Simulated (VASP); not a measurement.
Al3B2Sb: relaxation of cell and atoms with PBE

The system is Al3B2Sb.

```xyz
6
Lattice="5.3111 0.0000 0.0000 -2.6555 4.5995 0.0000 0.0000 0.0000 3.7587" Properties=species:S:1:pos:R:3 pbc="T T T"
Al    2.6555    0.0000    1.8793
Al   -1.3278    2.2998    1.8793
Al    1.3278    2.2998    1.8793
B     0.0000    3.0664    1.8793
B     2.6555    1.5332    1.8793
Sb    0.0000    0.0000    0.0000
```

The cell was generated, and may not be a known phase.

| Item | Value |
| --- | --- |
| Program | VASP 6.6.1 |
| Task | relaxation of cell and atoms |
| Functional | PBE |
| Potentials or basis | VASP PAW PBE potentials, release 64 (Al, B, Sb) |
| Cutoff | 500 eV |
| k mesh | 4 × 4 × 4 |
| Occupations | gaussian, width 0.2 eV |
| Spin | no spin polarisation |
| Dipole correction | no |
| Further INCAR settings | ALGO = Normal; EDIFF = 1e-07; IBRION = 2; EDIFFG = -0.08; NSW = 36; ISIF = 3 |

```
Relaxed volume                        : 20.49 Å³/atom
Relaxed cell                          : a = 7.039 Å, b = 7.039 Å, c = 2.865 Å, α = 90.00°, β = 90.00°, γ = 120.00°
Space group after relaxing (to 0.1 Å) : P6/mmm (No. 191)
Pressure after relaxing               : 0.0 GPa
Band gap on the k mesh                : zero (bands 10 and 11 overlap by 2.64 eV)
```

Final structure:
```xyz
6
Lattice="7.0388 0.0000 0.0000 -3.5194 6.0958 0.0000 0.0000 0.0000 2.8647" Properties=species:S:1:pos:R:3 pbc="T T T"
Al    3.5194    0.0000    1.4323
Al   -1.7597    3.0479    1.4323
Al    1.7597    3.0479    1.4323
B     0.0000    4.0639    1.4323
B     3.5194    2.0319    1.4323
Sb    0.0000    0.0000    0.0000
```

Levels at points of the mesh, in eV from the Fermi level:
```
           k point  band 8  band 9  band 10  band 11  band 12  band 13
(0.00, 0.00, 0.00)   -1.16   -1.16     0.79     3.43     3.43     3.52
(0.50, 0.00, 0.00)   -2.47   -1.92     0.05     1.96     2.06     2.59
(0.00, 0.00, 0.50)   -1.91   -1.10    -1.10    -0.54    -0.54     0.17
(0.50, 0.00, 0.50)   -1.93   -1.22    -1.07    -0.65     0.83     1.19
```

Wall time 5.2 min on 1 thread of Intel Xeon 8481C, on a shared host, peak memory 0.21 GiB.

Caveat: the k points lie up to 0.55 Å⁻¹ apart in the final cell, too coarse for converged energies and pressures of a metal; the volume moved by over 15 % at a fixed basis, so the end points are rough; the highest band is partly filled, so the run has too few bands; spin-orbit coupling is left out, which moves the levels of the heavy elements.
